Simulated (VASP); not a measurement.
Si16O (a cell with a defect), 17 atoms in the cell. The cell holds a defect, 17 atoms: a = 7.679 Å, b = 7.679 Å, c = 7.679 Å, α = 60.00°, β = 60.00°, γ = 60.00°. 

* Program: VASP 6.6.1
* Task: single point
* Functional: PBE
* Dispersion: D3(BJ)
* Potentials or basis: VASP PAW PBE potentials, release 64 (Si, O)
* Cutoff: 520 eV
* k mesh: 2 × 2 × 2
* Occupations: fermi-dirac, width 0.05 eV
* Spin: collinear spin, ferromagnetic start
* Starting moments: [0.0, 0.0, 0.0, 0.0, 0.0, 0.0, 0.0, 0.0, 0.0, 0.0, 0.0, 0.0, 0.0, 0.0, 0.0, 0.0, 1.0] μB
* Dipole correction: no
* Further INCAR settings: LREAL = Auto; ALGO = Normal; EDIFF = 1e-07; NBANDS = 53

Potentials or basis: VASP PAW PBE potentials, release 64 (Si, O).

Run with:

```console
$ cat potpaw_PBE.64/Si/POTCAR potpaw_PBE.64/O/POTCAR > POTCAR
$ mpirun -np 1 vasp_std > vasp.out
```

Hardware: 1 thread of Intel(R) Xeon(R) 6975P-C (Granite Rapids) (shared host).

Task: How long does it take, and how much memory?

Result: Run time: 4.7 min on 1 thread of Intel(R) Xeon(R) 6975P-C (Granite Rapids) (shared host), peak memory 0.71 GiB. Counts: scf iterations 18, k points 8.
